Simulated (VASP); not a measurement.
# Sr (Fm-3m) in VASP: a series of runs

Sr is run at these levels: LDA; tasks: single point.

Everything below comes from runs of VASP 6.6.1. Logs are shortened: lines on timing, memory, paths and dates and some standing lists are left out, and cuts for length are marked.

### 1 The cell of the first run

Symmetry: Fm-3m, No. 225, cubic system. The conventional cell has a = 6.080 Å, b = 6.080 Å, c = 6.080 Å, α = 90.00°, β = 90.00°, γ = 90.00°. Sr (site symmetry m-3m) has 12 Sr at 4.30 Å within 5.6 Å.

### 2 Single point, LDA

Contents of INCAR:

```
  PREC = Accurate
  ENCUT = 500
  EDIFF = 1E-6
  ISMEAR = 0
  SIGMA = 0.05
  LREAL = False
  LASPH = True
  NELM = 120
  ALGO = Normal
  ISIF = 2
  LWAVE = False
  LCHARG = False
  GGA = CA
  NBANDS = 11
  GGA_COMPAT = False
```

Contents of KPOINTS:

```
regular mesh
0
Gamma
  12 12 12
```

Contents of POSCAR:

```
Sr
1.0
    0.0000000000      3.0400000000      3.0400000000
    3.0400000000      0.0000000000      3.0400000000
    3.0400000000      3.0400000000      0.0000000000
Sr
1
Direct
    0.0000000000      0.0000000000      0.0000000000
```

Potentials or basis: VASP PAW LDA potentials, release 64 (Sr_sv).

Run with:

```bash
> cat potpaw_LDA.64/Sr_sv/POTCAR > POTCAR
> mpirun -np 1 vasp_std > vasp.out
```

OUTCAR:

```text
PREC = Accurate
   ENCUT = 500
   EDIFF = 1E-6
   ISMEAR = 0
   LREAL = False
   LASPH = True
   NELM = 120
   ISIF = 2
   GGA = CA

 ion  position               nearest neighbor table
   1  0.000  0.000  0.000-

  LATTYP: Found a face centered cubic cell.
 ALAT       =     6.0800000000

  Lattice vectors:

 A1 = (   0.0000000000,   3.0400000000,   3.0400000000)
 A2 = (   3.0400000000,   0.0000000000,   3.0400000000)
 A3 = (   3.0400000000,   3.0400000000,   0.0000000000)

Analysis of symmetry for initial positions (statically):
=====================================================================
 Subroutine PRICEL returns:
 Original cell was already a primitive cell.

 Routine SETGRP: Setting up the symmetry group for a
 face centered cubic supercell.

 Subroutine GETGRP returns: Found 48 space group operations
 (whereof 48 operations were pure point group operations)
 out of a pool of 48 trial point group operations.

The static configuration has the point symmetry O_h .

Analysis of symmetry for dynamics (positions and initial velocities):
=====================================================================
 Subroutine PRICEL returns:
 Original cell was already a primitive cell.

 Routine SETGRP: Setting up the symmetry group for a
 face centered cubic supercell.

 Subroutine GETGRP returns: Found 48 space group operations
 (whereof 48 operations were pure point group operations)
 out of a pool of 48 trial point group operations.

The dynamic configuration has the point symmetry O_h .

 Subroutine INISYM returns: Found 48 space group operations
 (whereof 48 operations are pure point group operations),
 and found     1 'primitive' translations

----------------------------------------------------------------------------------------

                                     Primitive cell

  volume of cell :      56.1889

  direct lattice vectors                    reciprocal lattice vectors
     0.000000000  3.040000000  3.040000000    -0.164473684  0.164473684  0.164473684
     3.040000000  0.000000000  3.040000000     0.164473684 -0.164473684  0.164473684
     3.040000000  3.040000000  0.000000000     0.164473684  0.164473684 -0.164473684

  length of vectors
     4.299209230  4.299209230  4.299209230     0.284876778  0.284876778  0.284876778

  position of ions in fractional coordinates (direct lattice)
[... 73 lines left out ...]
   LSORBIT =      F    spin-orbit coupling
   LASPH  =      T    aspherical Exc in radial PAW
   ENCUT  =  500.0 eV  36.75 Ry    6.06 a.u.   7.84  7.84  7.84*2*pi/ulx,y,z
   NELM   =    120;   NELMIN=  2; NELMDL= -5     # of ELM steps
   EDIFF  = 0.1E-05   stopping-criterion for ELM
   LREAL  =      F    real-space projection
[... 7 lines left out ...]
   TEBEG  =    0.0;   TEEND  =   0.0 temperature during run
   PSTRESS=    0.0 pullay stress
   NELECT =      10.0000    total number of electrons
   NUPDOWN=      -1.0000    fix difference up-down
   EMIN   =  10.00;   EMAX   =-10.00  energy-range for DOS
   EFERMI =   0.00;   METHOD = LEGACY
   ISMEAR =     0;   SIGMA  =   0.05  broadening in eV -4-tet -1-fermi 0-gaus
   EFERMI_NEDOS =   21; number of points for ismear=-14 and -15
   IALGO  =     38    algorithm
   IMIX   =      4    mixing-type and parameters
     AMIX     =   0.40;   BMIX     =  1.00
     AMIX_MAG =   1.60;   BMIX_MAG =  1.00
  volume/ion in A,a.u.               =      56.19       379.18
  Fermi-wavevector in a.u.,A,eV,Ry     =   0.920855  1.740164 11.537386  0.847974
  Thomas-Fermi vector in A             =   2.046207
   LORBIT       =      0    0 simple, 1 ext, 2 COOP (PROOUT), +10 PAW based schemes
   GGA     = CA    functional components
   LHFCALC =     F    Hartree Fock is set to
   AEXX    =    0.0000 exact exchange contribution
   IVDW    =     0    specifies the selected vdW correction
   LEPSILON=     F    determine dielectric tensor
   LRPA    =     F    only Hartree local field effects (RPA)
 non-spin polarized calculation
 Gauss-broadening in eV      SIGMA  =   0.05
  energy-cutoff  :      500.00
  volume of cell :       56.19
 maximum number of plane-waves:      1458
   NGX = 15   NGY = 15   NGZ = 15

 number of electron      10.0000000 magnetization

 Free energy of the ion-electron system (eV)
  ---------------------------------------------------
  ext. energy  EPLUGINS =         0.00000000
  ---------------------------------------------------
  free energy    TOTEN  =        -1.85525380 eV

  energy without entropy =       -1.85387545  energy(sigma->0) =       -1.85456462

 E-fermi :   1.3615     XC(G=0):  -7.4891

 val. band max:        1.3210212510   @ k =  -0.3333   0.4167   0.1667
 cond. band min:       1.3815746773   @ k =  -0.4167   0.2500   0.0000
 fundamental gap:      0.0605534263
 Fermi energy:         1.3614879298

 k-point     1 :       0.0000    0.0000    0.0000
  band No.  band energies     occupation
      1     -35.1499      2.00000
      2     -17.1367      2.00000
      3     -17.1367      2.00000
      4     -17.1367      2.00000
      5      -2.2799      2.00000
      6       3.5650      0.00000
      7       3.5650      0.00000
      8       3.5650      0.00000
      9       4.9823      0.00000
     10       4.9823      0.00000
     11       8.4601      0.00000
[... 309 lines left out ...]
 k-point    24 :      -0.4167    0.1667    0.0000
  band No.  band energies     occupation
      1     -35.1356      2.00000
      2     -17.3056      2.00000
      3     -17.1961      2.00000
      4     -17.1693      2.00000
      5       0.5421      2.00000
      6       1.4629      0.00411
      7       2.8701      0.00000
      8       3.7419      0.00000
      9       5.7103      0.00000
     10       5.9311      0.00000
     11       6.5951      0.00000

 [... further k-points ...]

------------------------ aborting loop because EDIFF is reached ----------------------------------------

  FORCE on cell =-STRESS in cart. coord.  units (eV):
  Direction    XX          YY          ZZ          XY          YZ          ZX
  --------------------------------------------------------------------------------------
  -------------------------------------------------------------------------------------
  Total       -0.5694285     -0.5694285     -0.5694285      0.0000000      0.0000000      0.0000000
  in kB      -16.2367476    -16.2367476    -16.2367476      0.0000000      0.0000000      0.0000000
  external PRESSURE =     -16.2367476 kB  Pullay stress =       0.0000000 kB

 VOLUME and BASIS-vectors are now :
 -----------------------------------------------------------------------------
  energy-cutoff  :      500.00
  volume of cell :       56.19
      direct lattice vectors                 reciprocal lattice vectors
     0.000000000  3.040000000  3.040000000    -0.164473684  0.164473684  0.164473684
     3.040000000  0.000000000  3.040000000     0.164473684 -0.164473684  0.164473684
     3.040000000  3.040000000  0.000000000     0.164473684  0.164473684 -0.164473684

 POSITION                                       TOTAL-FORCE (eV/Angst)
 -----------------------------------------------------------------------------------
      0.00000      0.00000      0.00000         0.000000     -0.000000     -0.000000
 -----------------------------------------------------------------------------------
    total drift:                                0.000000      0.000000     -0.000000

  FREE ENERGIE OF THE ION-ELECTRON SYSTEM (eV)
  ---------------------------------------------------
  free  energy   TOTEN  =        -1.8552537956 eV

  energy  without entropy=       -1.8538754497  energy(sigma->0) =       -1.85456462
```

OSZICAR:

```text
N       E                     dE             d eps       ncg     rms          rms(c)
DAV:   1     0.347165561413E+02    0.34717E+02   -0.46574E+03  1584   0.762E+02
DAV:   2    -0.226950621113E+00   -0.34944E+02   -0.34334E+02  1833   0.152E+02
DAV:   3    -0.179497645147E+01   -0.15680E+01   -0.15526E+01  2418   0.233E+01
DAV:   4    -0.185636662438E+01   -0.61390E-01   -0.61294E-01  2023   0.444E+00
DAV:   5    -0.185773201000E+01   -0.13654E-02   -0.13653E-02  2238   0.504E-01    0.106E+01
DAV:   6    -0.185636432261E+01    0.13677E-02   -0.60946E-03  1870   0.938E-01    0.595E+00
DAV:   7    -0.185530277738E+01    0.10615E-02   -0.10163E-02  1766   0.117E+00    0.279E-01
DAV:   8    -0.185523296510E+01    0.69812E-04   -0.14457E-03  2460   0.209E-01    0.631E-02
DAV:   9    -0.185524826296E+01   -0.15298E-04   -0.15216E-05  1900   0.321E-02    0.292E-02
DAV:  10    -0.185525347005E+01   -0.52071E-05   -0.50934E-06  2200   0.209E-02    0.924E-03
DAV:  11    -0.185525379564E+01   -0.32559E-06   -0.43697E-07  1025   0.642E-03
   1 F= -.18552538E+01 E0= -.18545646E+01  d E =-.137835E-02
```

It took 18 s on 1 thread of Intel Xeon (Emerald Rapids), shared host; peak memory 0.18 GiB.

Results:

```
Free energy            : -1.8553 eV
Pressure               : -1.6 GPa
Band gap on the k mesh : zero (bands 5 and 6 overlap by 0.05 eV)
```

Levels at points of the mesh, in eV from the Fermi level:
```tsv
k point	band 1	band 2	band 3	band 4	band 5	band 6	band 7	band 8	band 9	band 10
(0.00, 0.00, 0.00)	-36.51	-18.50	-18.50	-18.50	-3.64	2.20	2.20	2.20	3.62	3.62
(0.50, 0.00, 0.00)	-36.50	-18.68	-18.52	-18.52	-1.17	0.09	2.06	2.06	4.64	4.64
(0.50, 0.50, 0.00)	-36.49	-18.67	-18.57	-18.57	-0.65	0.29	1.04	4.64	4.93	4.93
```

### 3 Single point, LDA (50.03 Å³/atom)

This run uses another cell than the first one, of 50.03 Å³/atom.

Contents of INCAR:

```
ALGO = Normal
EDIFF = 1E-6
ENCUT = 500
GGA = CA
GGA_COMPAT = False
ISIF = 2
ISMEAR = 0
LASPH = True
LCHARG = False
LREAL = False
LWAVE = False
NBANDS = 11
NELM = 120
PREC = Accurate
SIGMA = 0.05
```

Contents of KPOINTS:

```
k-points
0
Gamma
  12 12 12
```

Contents of POSCAR:

```
Sr
1.0
    0.0000000000      2.9245109935      2.9245109935
    2.9245109935      0.0000000000      2.9245109935
    2.9245109935      2.9245109935      0.0000000000
Sr
1
Direct
    0.0000000000      0.0000000000      0.0000000000
```

Potentials or basis: VASP PAW LDA potentials, release 64 (Sr_sv).

Run with:

```bash
> cat potpaw_LDA.64/Sr_sv/POTCAR > POTCAR
> mpirun -np 1 vasp_std > vasp.out
```

OUTCAR:

```text
EDIFF = 1E-6
   ENCUT = 500
   GGA = CA
   ISIF = 2
   ISMEAR = 0
   LASPH = True
   LREAL = False
   NELM = 120
   PREC = Accurate

 ion  position               nearest neighbor table
   1  0.000  0.000  0.000-

  LATTYP: Found a face centered cubic cell.
 ALAT       =     5.8490219870

  Lattice vectors:

 A1 = (   0.0000000000,   2.9245109935,   2.9245109935)
 A2 = (   2.9245109935,   0.0000000000,   2.9245109935)
 A3 = (   2.9245109935,   2.9245109935,   0.0000000000)

Analysis of symmetry for initial positions (statically):
=====================================================================
 Subroutine PRICEL returns:
 Original cell was already a primitive cell.

 Routine SETGRP: Setting up the symmetry group for a
 face centered cubic supercell.

 Subroutine GETGRP returns: Found 48 space group operations
 (whereof 48 operations were pure point group operations)
 out of a pool of 48 trial point group operations.

The static configuration has the point symmetry O_h .

Analysis of symmetry for dynamics (positions and initial velocities):
=====================================================================
 Subroutine PRICEL returns:
 Original cell was already a primitive cell.

 Routine SETGRP: Setting up the symmetry group for a
 face centered cubic supercell.

 Subroutine GETGRP returns: Found 48 space group operations
 (whereof 48 operations were pure point group operations)
 out of a pool of 48 trial point group operations.

The dynamic configuration has the point symmetry O_h .

 Subroutine INISYM returns: Found 48 space group operations
 (whereof 48 operations are pure point group operations),
 and found     1 'primitive' translations

----------------------------------------------------------------------------------------

                                     Primitive cell

  volume of cell :      50.0253

  direct lattice vectors                    reciprocal lattice vectors
[... 110 lines left out ...]
   GGA     = CA    functional components
   LHFCALC =     F    Hartree Fock is set to
   AEXX    =    0.0000 exact exchange contribution
   IVDW    =     0    specifies the selected vdW correction
   LEPSILON=     F    determine dielectric tensor
   LRPA    =     F    only Hartree local field effects (RPA)
 non-spin polarized calculation
 Gauss-broadening in eV      SIGMA  =   0.05
  energy-cutoff  :      500.00
  volume of cell :       50.03
 maximum number of plane-waves:      1303
   NGX = 15   NGY = 15   NGZ = 15

 number of electron      10.0000000 magnetization

 Free energy of the ion-electron system (eV)
  ---------------------------------------------------
  ext. energy  EPLUGINS =         0.00000000
  ---------------------------------------------------
  free energy    TOTEN  =        -1.89605273 eV

  energy without entropy =       -1.89521078  energy(sigma->0) =       -1.89563175

 E-fermi :   1.7696     XC(G=0):  -7.8589

 val. band max:        1.7579401953   @ k =  -0.2500   0.5000   0.2500
 cond. band min:       1.7993597891   @ k =  -0.3333   0.3333   0.1667
 fundamental gap:      0.0414195938
 Fermi energy:         1.7696241654

 k-point     1 :       0.0000    0.0000    0.0000
  band No.  band energies     occupation
      1     -34.5261      2.00000
      2     -16.4876      2.00000
      3     -16.4876      2.00000
      4     -16.4876      2.00000
      5      -2.0510      2.00000
      6       4.0934      0.00000
      7       4.0934      0.00000
      8       4.0934      0.00000
      9       5.7070      0.00000
     10       5.7070      0.00000
     11       9.2164      0.00000
[... 309 lines left out ...]
 k-point    24 :      -0.4167    0.1667    0.0000
  band No.  band energies     occupation
      1     -34.5013      2.00000
      2     -16.7425      2.00000
      3     -16.5765      2.00000
      4     -16.5357      2.00000
      5       0.9346      2.00000
      6       1.9573      0.00000
      7       3.3318      0.00000
      8       4.2940      0.00000
      9       6.5330      0.00000
     10       6.8875      0.00000
     11       7.6577      0.00000

 [... further k-points ...]

------------------------ aborting loop because EDIFF is reached ----------------------------------------

  FORCE on cell =-STRESS in cart. coord.  units (eV):
  Direction    XX          YY          ZZ          XY          YZ          ZX
  --------------------------------------------------------------------------------------
  -------------------------------------------------------------------------------------
  Total       -0.1261225     -0.1261225     -0.1261225      0.0000000     -0.0000000     -0.0000000
  in kB       -4.0393677     -4.0393677     -4.0393677      0.0000000     -0.0000000     -0.0000000
  external PRESSURE =      -4.0393677 kB  Pullay stress =       0.0000000 kB

 VOLUME and BASIS-vectors are now :
 -----------------------------------------------------------------------------
  energy-cutoff  :      500.00
  volume of cell :       50.03
      direct lattice vectors                 reciprocal lattice vectors
     0.000000000  2.924510994  2.924510994    -0.170968754  0.170968754  0.170968754
     2.924510994  0.000000000  2.924510994     0.170968754 -0.170968754  0.170968754
     2.924510994  2.924510994  0.000000000     0.170968754  0.170968754 -0.170968754

 POSITION                                       TOTAL-FORCE (eV/Angst)
 -----------------------------------------------------------------------------------
      0.00000      0.00000      0.00000         0.000000      0.000000      0.000000
 -----------------------------------------------------------------------------------
    total drift:                               -0.000000     -0.000000      0.000000

  FREE ENERGIE OF THE ION-ELECTRON SYSTEM (eV)
  ---------------------------------------------------
  free  energy   TOTEN  =        -1.8960527266 eV

  energy  without entropy=       -1.8952107829  energy(sigma->0) =       -1.89563175
```

It took 31 s on 1 thread of Intel Xeon 8481C, shared host; peak memory 0.17 GiB.

Results:

| Quantity | Value |
| --- | --- |
| Free energy | -1.8961 eV |
| Pressure | -0.4 GPa |

The gap in the log of VASP goes by the Fermi energy; the results here count the filled bands.